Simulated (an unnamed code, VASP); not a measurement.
# CuO: VASP beside the unnamed code

The input INCAR:

```
  PREC = Accurate
  ENCUT = 820
  EDIFF = 1E-6
  ISMEAR = -1
  SIGMA = 0.05
  LREAL = False
  LASPH = True
  NELM = 120
  ALGO = Normal
  ISIF = 2
  LWAVE = False
  LCHARG = False
  GGA = B5
  ALDAX = 1.0
  AGGAX = 1.0
  AGGAC = 1.0
  ALDAC = 0.0
  NBANDS = 33
  GGA_COMPAT = False
```

Contents of KPOINTS:

```
Automatic mesh
0
Gamma
  10 10 5
```

File POSCAR:

```
CuO
1.0
    2.3418500000     -1.7113000000      0.0000000000
    2.3418500000      1.7113000000      0.0000000000
   -0.8500274268      0.0000000000      5.0578693947
Cu O
2 2
Direct
    0.5000000000      0.0000000000      0.5000000000
    0.0000000000      0.5000000000      0.0000000000
    0.4184000000      0.5816000000      0.7500000000
    0.5816000000      0.4184000000      0.2500000000
```

Contents of input.yaml:

```yaml
crystal:
  lattice:
    - [2.34185, -1.7113, 0.0]
    - [2.34185, 1.7113, 0.0]
    - [-0.8500274268, 0.0, 5.0578693947]
  atoms:
    - { symbol: Cu, position: [0.5, 0.0, 0.5] }
    - { symbol: Cu, position: [0.0, 0.5, 0.0] }
    - { symbol: O, position: [0.4184, 0.5816, 0.75] }
    - { symbol: O, position: [0.5816, 0.4184, 0.25] }
hamiltonian:
  xc: blyp
  pseudopotentials: { kind: paw }
kpoints:
  mp_grid: { grid: [10, 10, 5] }
scf:
  occupations: { method: fermi_dirac, width: 0.05 }
output:
  forces: true
  stress: true
  eigenvalues: true
  write_density: true
  write_potential: true
  elf: true
  volumetric_format: npy
```

Alike in both runs: task single point; functional BLYP; k mesh 10 × 10 × 5; occupations fermi-dirac, width 0.05 eV; no spin polarisation.

|  | VASP | unnamed code |
| --- | --- | --- |
| version | VASP 6.6.1 | unnamed code |
| potentials or method | VASP PAW PBE potentials, release 64 (Cu_sv_GW, O) | unnamed-code PAW |
| plane-wave cutoff (eV) | 820 | 420 |
| valence electrons in the cell | 50 | 50 |

|  | VASP | unnamed code | unnamed code less VASP |
| --- | --- | --- | --- |
| gap on the k mesh at the Fermi level (eV) | none | none | - |
| pressure (GPa) | 12.0 | 12.5 | +0.45 |
| traceless stress, the component that is largest in VASP (GPa) | -1.34 | -1.32 | +0.021 |
| rms of the force components (eV/Å) | 0.080 | 0.093 | +0.0128 |

VASP's potentials were made for PBE, not for BLYP. Atom by atom the forces differ by 0.013 eV/Å (rms over components). A gap of «none» marks a metal or a gap that the smearing closes.

Run times:

|  | VASP | unnamed code |
| --- | --- | --- |
| wall time | not given | 6.5 s |
| run on | 1 core | 2 threads |
| processor | Intel Xeon Platinum 8559C (Emerald Rapids) | Arm Neoverse V1 |
| launch command | `mpirun -np 1 vasp_std > vasp.out` | `dft run input.yaml --threads 2 --pin off --max-ram 5120MiB --backend cpu --events-out ev --progress --plain --runs-dir out` |

Each time is that of a single run on a shared host, so it is rough. A time includes anything else that the run computed. The unnamed code was a development build.
